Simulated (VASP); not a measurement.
Here is a VASP 6.6.1 calculation.

The input INCAR:

```
  PREC = Accurate
  ENCUT = 600
  EDIFF = 1E-6
  ISMEAR = 0
  SIGMA = 0.02
  LREAL = False
  LASPH = True
  NELM = 120
  ALGO = Normal
  ISIF = 2
  LWAVE = False
  LCHARG = False
  GGA = PE
  NBANDS = 23
  GGA_COMPAT = False
```

File KPOINTS:

```
Automatic mesh
0
Gamma
  9 9 9
```

POSCAR

```
KNaF2
1.0
    1.7833161258      1.0295980453      5.9059455759
   -1.7833161258      1.0295980453      5.9059455759
    0.0000000000     -2.0591960906      5.9059455759
K Na F
1 1 2
Direct
    0.5000000000      0.5000000000      0.5000000000
    0.0000000000      0.0000000000      0.0000000000
    0.7399933331      0.7399933331      0.7399933331
    0.2600066669      0.2600066669      0.2600066669
```

Potentials or basis: VASP PAW PBE potentials, release 64 (K_sv, Na_pv, F).

The run is started by

```console
$ cat potpaw_PBE.64/K_sv/POTCAR potpaw_PBE.64/Na_pv/POTCAR potpaw_PBE.64/F/POTCAR > POTCAR
$ mpirun -np 1 vasp_std > vasp.out
```

(1) Estimate the largest force.

(2) What does it give for the pressure?

(3) What does it give for the band gap on the k mesh?

Results:

(1) 0.017 eV/Å.

(2) -0.1 GPa.

(3) 5.92 eV.

Cost: the PBE single point behind this (4 atoms in its input) took 6.8 min of wall time on one MPI rank of Intel Xeon 8481C. The host was shared with other jobs.
